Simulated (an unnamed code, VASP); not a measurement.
## BeTe: VASP beside the unnamed code

```
Be Te
1.0
     0.00000    2.83643    2.80039
     2.83643    0.00000    2.80039
     2.83643    2.83643    0.00000
Be Te
1 1
Cartesian
  0.0000 0.0000 0.0000
  1.4182 1.4182 1.4002
```

Change from the starting cell: strained cell.

Alike in both runs: functional r2SCAN; k mesh 8 × 8 × 8; occupations gaussian, width 0.02 eV; no spin polarisation.

The unnamed code relaxed the structure, and its values are those at the end. VASP's run is a single point on that final structure, the one shown.

|  | VASP | unnamed code |
| --- | --- | --- |
| version | VASP 6.6.1 | unnamed code |
| potentials or method | VASP PAW PBE potentials, release 64 (Be, Te) | scalar-relativistic, plane waves, PAW |
| plane-wave cutoff (eV) | 660 | 500 |
| valence electrons in the cell | 8 | 18 |

|  | VASP | unnamed code | unnamed code less VASP |
| --- | --- | --- | --- |
| gap on the k mesh at the Fermi level (eV) | 2.25 | 2.26 | +0.009 |
| least direct gap on the mesh (eV) | 3.96 | 3.98 | +0.012 |
| pressure (GPa) | 0.4 | 0.3 | -0.18 |

VASP's potentials were made for PBE, not for r2SCAN. VASP's potentials hold 8 valence electrons a cell and the unnamed code's 18, so a difference there can come from the potentials and not from the codes. The unnamed code's warnings: stress scf threshold loose.

Neither program's run includes spin-orbit coupling.

Cost of the runs:

- unnamed code: 4 s of wall time on 4 threads of an Arm Neoverse V2, started by `dft run input.yaml --threads 4 --pin off --max-ram 10240MiB --backend cpu --events-out ev --progress --plain --runs-dir out`.

Each time is that of a single run on a host shared with other jobs, which can slow it. The unnamed code's time covers its whole relaxation. The unnamed code was a development build.
